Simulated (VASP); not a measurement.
# Al in VASP: single point with PBE

Aim: the single point of Al with PBE.

All numbers are computed with VASP 6.6.1; they aren't measurements. Logs are shortened: lines on timing, memory, paths and dates and some standing lists are left out, and cuts for length are marked.

### Step 1. The cell of the first run

The cell holds a slab with vacuum, 3 atoms: a = 2.936 Å, b = 2.936 Å, c = 33.741 Å, α = 90.00°, β = 90.00°, γ = 120.00°.

### Step 2. Single point, PBE

INCAR reads:

```
SYSTEM = Al
PREC = Accurate
ENCUT = 400
EDIFF = 1E-6
ISMEAR = 1
SIGMA = 0.1
LREAL = .FALSE.
LASPH = .TRUE.
NELM = 120
ALGO = Normal
ISIF = 2
LWAVE = .FALSE.
LCHARG = .FALSE.
LDIPOL = .TRUE.
IDIPOL = 3
DIPOL = 0.5 0.5 0.633
GGA = PE
NBANDS = 12
GGA_COMPAT = .FALSE.
NELMDL = -8
```

KPOINTS reads:

```
regular mesh
0
G
  15 15 1
  0 0 0
```

POSCAR reads:

```
Al
1.0
    2.9361876914      0.0000000000      0.0000000000
   -1.4680938457      2.5428131310      0.0000000000
    0.0000000000      0.0000000000     33.7413564300
Al
3
Direct
    0.0000000000      1.0000000000      0.5660199495
    0.6666666667      0.3333333333      0.6320914664
    0.3333333333      0.6666666667      0.6998795409
```

Potentials or basis: VASP PAW PBE potentials, release 64 (Al).

Started as:

```sh
cat potpaw_PBE.64/Al/POTCAR > POTCAR
mpirun -np 1 vasp_std > vasp.out
```

OUTCAR:

```text
SYSTEM = Al
   PREC = Accurate
   ENCUT = 400
   EDIFF = 1E-6
   ISMEAR = 1
   LREAL = .FALSE.
   LASPH = .TRUE.
   NELM = 120
   ISIF = 2
   GGA = PE
   NELMDL = -8

 ion  position               nearest neighbor table
   1  0.000  0.000  0.566-   2 2.80   2 2.80   2 2.80
   2  0.667  0.333  0.632-   1 2.80   1 2.80   1 2.80   3 2.85   3 2.85   3 2.85
   3  0.333  0.667  0.700-   2 2.85   2 2.85   2 2.85

  LATTYP: Found a hexagonal cell.
 ALAT       =     2.9361876914
 C/A-ratio  =    11.4915529851

  Lattice vectors:

 A1 = (   2.9361876914,   0.0000000000,   0.0000000000)
 A2 = (  -1.4680938457,   2.5428131310,   0.0000000000)
 A3 = (   0.0000000000,   0.0000000000,  33.7413564300)

Analysis of symmetry for initial positions (statically):
=====================================================================
 Subroutine PRICEL returns:
 Original cell was already a primitive cell.

 Routine SETGRP: Setting up the symmetry group for a
 hexagonal supercell.

 Subroutine GETGRP returns: Found  6 space group operations
 (whereof  6 operations were pure point group operations)
 out of a pool of 24 trial point group operations.

The static configuration has the point symmetry C_3v.

Analysis of symmetry for dynamics (positions and initial velocities):
=====================================================================
 Subroutine PRICEL returns:
 Original cell was already a primitive cell.

 Routine SETGRP: Setting up the symmetry group for a
 hexagonal supercell.

 Subroutine GETGRP returns: Found  6 space group operations
 (whereof  6 operations were pure point group operations)
 out of a pool of 24 trial point group operations.

The dynamic configuration has the point symmetry C_3v.

 Subroutine INISYM returns: Found  6 space group operations
 (whereof  6 operations are pure point group operations),
 and found     1 'primitive' translations

----------------------------------------------------------------------------------------

                                     Primitive cell

  volume of cell :     251.9189

  direct lattice vectors                    reciprocal lattice vectors
     2.936187691  0.000000000  0.000000000     0.340577683  0.196632617  0.000000000
    -1.468093846  2.542813131  0.000000000     0.000000000  0.393265234  0.000000000
     0.000000000  0.000000000 33.741356430     0.000000000  0.000000000  0.029637220

  length of vectors
     2.936187691  2.936187691 33.741356430     0.393265234  0.393265234  0.029637220

  position of ions in fractional coordinates (direct lattice)
     0.000000000  0.000000000  0.566019950
     0.666666667  0.333333333  0.632091466
     0.333333333  0.666666667  0.699879541

  ion indices of the primitive-cell ions
   primitive index   ion index
                 1           1
                 2           2
                 3           3

----------------------------------------------------------------------------------------

 KPOINTS: regular mesh

Automatic generation of k-mesh.
 Grid dimensions read from file:
 generate k-points for:   15   15    1

 Generating k-lattice:

  Cartesian coordinates                     Fractional coordinates (reciprocal lattice)
     0.022705179  0.013108841  0.000000000     0.066666667  0.000000000  0.000000000
     0.000000000  0.026217682  0.000000000     0.000000000  0.066666667  0.000000000
     0.000000000  0.000000000  0.029637220     0.000000000  0.000000000  1.000000000

  Length of vectors
     0.026217682  0.026217682  0.029637220

  Shift w.r.t. Gamma in fractional coordinates (k-lattice)
     0.000000000  0.000000000  0.000000000

 Subroutine IBZKPT returns following result:
 ===========================================

 Found     27 irreducible k-points:

 Following reciprocal coordinates:
            Coordinates               Weight
  0.000000  0.000000  0.000000      1.000000
  0.066667  0.000000  0.000000      6.000000
  0.133333 -0.000000  0.000000      6.000000
  0.200000 -0.000000  0.000000      6.000000
  0.266667 -0.000000  0.000000      6.000000
  0.333333  0.000000  0.000000      6.000000
[... 16 lines left out ...]
  0.333333  0.200000  0.000000     12.000000
  0.400000  0.200000  0.000000      6.000000
 [... further k-points ...]
   k-points           NKPTS =     27   k-points in BZ     NKDIM =     27   number of bands    NBANDS=     12
   number of dos      NEDOS =    301   number of ions     NIONS =      3
   total plane-waves  NPLWV =  89600
   dimension x,y,z NGX =    20 NGY =   20 NGZ =  224
   dimension x,y,z NGXF=    40 NGYF=   40 NGZF=  448
   ions per type =               3
   NGX,Y,Z   is equivalent  to a cutoff of  11.32, 11.32, 11.04 a.u.
   NGXF,Y,Z  is equivalent  to a cutoff of  22.65, 22.65, 22.07 a.u.
 SYSTEM =  Al
   PREC   = accura    normal or accurate (medium, high low for compatibility)
   ISTART =      0    job   : 0-new  1-cont  2-samecut
   ICHARG =      2    charge: 1-file 2-atom 10-const
   ISPIN  =      1    spin polarized calculation?
   LNONCOLLINEAR =      F non collinear calculations
   LSORBIT =      F    spin-orbit coupling
   LASPH  =      T    aspherical Exc in radial PAW
   ENCUT  =  400.0 eV  29.40 Ry    5.42 a.u.   4.79  4.79 55.02*2*pi/ulx,y,z
   NELM   =    120;   NELMIN=  2; NELMDL= -8     # of ELM steps
   EDIFF  = 0.1E-05   stopping-criterion for ELM
   LREAL  =      F    real-space projection
   EDIFFG = 0.1E-04   stopping-criterion for IOM
   NSW    =      0    number of steps for IOM
   IBRION =     -1    ionic relax: 0-MD 1-quasi-New 2-CG
   NFREE  =      0    steps in history (QN), initial steepest desc. (CG)
   ISIF   =      2    stress and relaxation
   ISYM   =      2    0-nonsym 1-usesym 2-fastsym
   POTIM  = 0.5000    time-step for ionic-motion
   TEBEG  =    0.0;   TEEND  =   0.0 temperature during run
   PSTRESS=    0.0 pullay stress
   NELECT =       9.0000    total number of electrons
   NUPDOWN=      -1.0000    fix difference up-down
   EMIN   =  10.00;   EMAX   =-10.00  energy-range for DOS
   EFERMI =   0.00;   METHOD = LEGACY
   ISMEAR =     1;   SIGMA  =   0.10  broadening in eV -4-tet -1-fermi 0-gaus
   EFERMI_NEDOS =   21; number of points for ismear=-14 and -15
   IALGO  =     38    algorithm
   IMIX   =      4    mixing-type and parameters
     AMIX     =   0.40;   BMIX     =  1.00
     AMIX_MAG =   1.60;   BMIX_MAG =  1.00
  volume/ion in A,a.u.               =      83.97       566.68
  Fermi-wavevector in a.u.,A,eV,Ry     =   0.539182  1.018906  3.955448  0.290717
  Thomas-Fermi vector in A             =   1.565747
   LORBIT       =      0    0 simple, 1 ext, 2 COOP (PROOUT), +10 PAW based schemes
   GGA     = PE    functional components
   LHFCALC =     F    Hartree Fock is set to
   AEXX    =    0.0000 exact exchange contribution
   IVDW    =     0    specifies the selected vdW correction
   LEPSILON=     F    determine dielectric tensor
   LRPA    =     F    only Hartree local field effects (RPA)
 non-spin polarized calculation
 Methfessel and Paxton  Order N= 1 SIGMA  =   0.10
  energy-cutoff  :      400.00
  volume of cell :      251.92
 maximum number of plane-waves:      4610
 NGX is ok and might be reduce to    20

 dipolmoment           0.000000      0.000000      0.009682 electrons x Angstroem

 number of electron       9.0000000 magnetization

 dipolmoment           0.000000      0.000000     -0.000780 electrons x Angstroem

 Free energy of the ion-electron system (eV)
  ---------------------------------------------------
  ext. energy  EPLUGINS =         0.00000000
  ---------------------------------------------------
  free energy    TOTEN  =       -10.44075840 eV

  energy without entropy =      -10.43888534  energy(sigma->0) =      -10.44013405

 E-fermi :  -1.5950     XC(G=0):  -2.6084

 val. band max:       -1.6530388530   @ k =   0.4667   0.0667   0.0000
 cond. band min:      -1.5732183814   @ k =   0.3333   0.2667   0.0000
 fundamental gap:      0.0798204716
 Fermi energy:        -1.5949764923

 k-point     1 :       0.0000    0.0000    0.0000
  band No.  band energies     occupation
      1     -12.0139      2.00000
      2     -10.2250      2.00000
      3      -7.4039      2.00000
      4      -4.3702      2.00000
      5      -0.7548     -0.00000
      6       1.5500      0.00000
      7       2.2861      0.00000
      8       2.5542      0.00000
      9       2.6234      0.00000
     10       3.3438      0.00000
     11       3.3699      0.00000
     12       4.4781      0.00000

 k-point     2 :       0.0667    0.0000    0.0000
  band No.  band energies     occupation
      1     -11.9125      2.00000
      2     -10.1244      2.00000
      3      -7.3035      2.00000
      4      -4.2748      2.00000
      5      -0.6598     -0.00000
      6       1.6485      0.00000
      7       2.3883      0.00000
      8       2.6563      0.00000
      9       2.7257      0.00000
     10       3.4456      0.00000
     11       3.4690      0.00000
     12       4.5729      0.00000

 k-point     3 :       0.1333   -0.0000    0.0000
  band No.  band energies     occupation
      1     -11.6088      2.00000
      2      -9.8231      2.00000
      3      -7.0030      2.00000
      4      -3.9891      2.00000
      5      -0.3785     -0.00000
      6       1.9372      0.00000
      7       2.6928      0.00000
      8       2.9604      0.00000
      9       3.0297      0.00000
     10       3.7270      0.00000
     11       3.7573      0.00000
     12       4.3569      0.00000
[... 286 lines left out ...]
 k-point    23 :       0.3333    0.2000    0.0000
  band No.  band energies     occupation
      1      -7.1290      2.00000
      2      -5.3980      2.00000
      3      -4.2400      2.00000
      4      -2.7329      2.00000
      5      -2.3058      2.00000
      6      -1.3523     -0.00319
      7       0.1843     -0.00000
      8       0.2743     -0.00000
      9       0.7965      0.00000
     10       2.9212      0.00000
     11       3.3744      0.00000
     12       4.2905      0.00000

 k-point    24 :       0.4000    0.2000    0.0000
  band No.  band energies     occupation
      1      -5.7843      2.00000
      2      -5.7505      2.00000
      3      -4.2779      2.00000
      4      -3.7660      2.00000
      5      -1.6711      1.95915
      6      -1.3719     -0.00707
      7      -0.7840     -0.00000
      8       0.3849     -0.00000
      9       1.6021      0.00000
     10       1.7586      0.00000
     11       3.1836      0.00000
     12       4.9682      0.00000

 [... further k-points ...]

------------------------ aborting loop because EDIFF is reached ----------------------------------------

 vacuum level on the upper side and lower side of the slab       (xc-potential included)        -0.018         0.001

  FORCE on cell =-STRESS in cart. coord.  units (eV):
  Direction    XX          YY          ZZ          XY          YZ          ZX
  --------------------------------------------------------------------------------------
  -------------------------------------------------------------------------------------
  Total       -2.3564644     -2.3564644      0.8067044      0.0000000     -0.0000000      0.0000000
  in kB      -14.9868608    -14.9868608      5.1305532      0.0000000     -0.0000000      0.0000000
  external PRESSURE =      -8.2810562 kB  Pullay stress =       0.0000000 kB

 VOLUME and BASIS-vectors are now :
 -----------------------------------------------------------------------------
  energy-cutoff  :      400.00
  volume of cell :      251.92
      direct lattice vectors                 reciprocal lattice vectors
     2.936187691  0.000000000  0.000000000     0.340577683  0.196632617  0.000000000
    -1.468093846  2.542813131  0.000000000     0.000000000  0.393265234  0.000000000
     0.000000000  0.000000000 33.741356430     0.000000000  0.000000000  0.029637220

 POSITION                                       TOTAL-FORCE (eV/Angst)
 -----------------------------------------------------------------------------------
      0.00000      0.00000     19.09828        -0.000000      0.000000     -0.269374
      1.46809      0.84760     21.32762         0.000000     -0.000000      0.176437
     -0.00000      1.69521     23.61489         0.000000     -0.000000      0.092938
 -----------------------------------------------------------------------------------
    total drift:                                0.000000     -0.000000     -0.000002

  FREE ENERGIE OF THE ION-ELECTRON SYSTEM (eV)
  ---------------------------------------------------
  free  energy   TOTEN  =       -10.4407584040 eV

  energy  without entropy=      -10.4388853450  energy(sigma->0) =      -10.44013405

 vacuum level on the upper side and lower side of the slab         2.397         2.416
```

Run time: 58 s. Hardware: 1 thread of Intel Xeon 8481C, shared host; peak memory 0.28 GiB.

Results:

* Free energy: -10.4408 eV
* Largest force: 0.269 eV/Å
* Band gap on the k mesh: zero (an odd number of electrons rules out a gap without spin polarisation)

Forces on the atoms (eV/Å):
```
Al   0.000  0.000 -0.269
Al   0.000  0.000  0.176
Al   0.000  0.000  0.093
```

The gap in the log of VASP goes by the Fermi energy; the results here count the filled bands.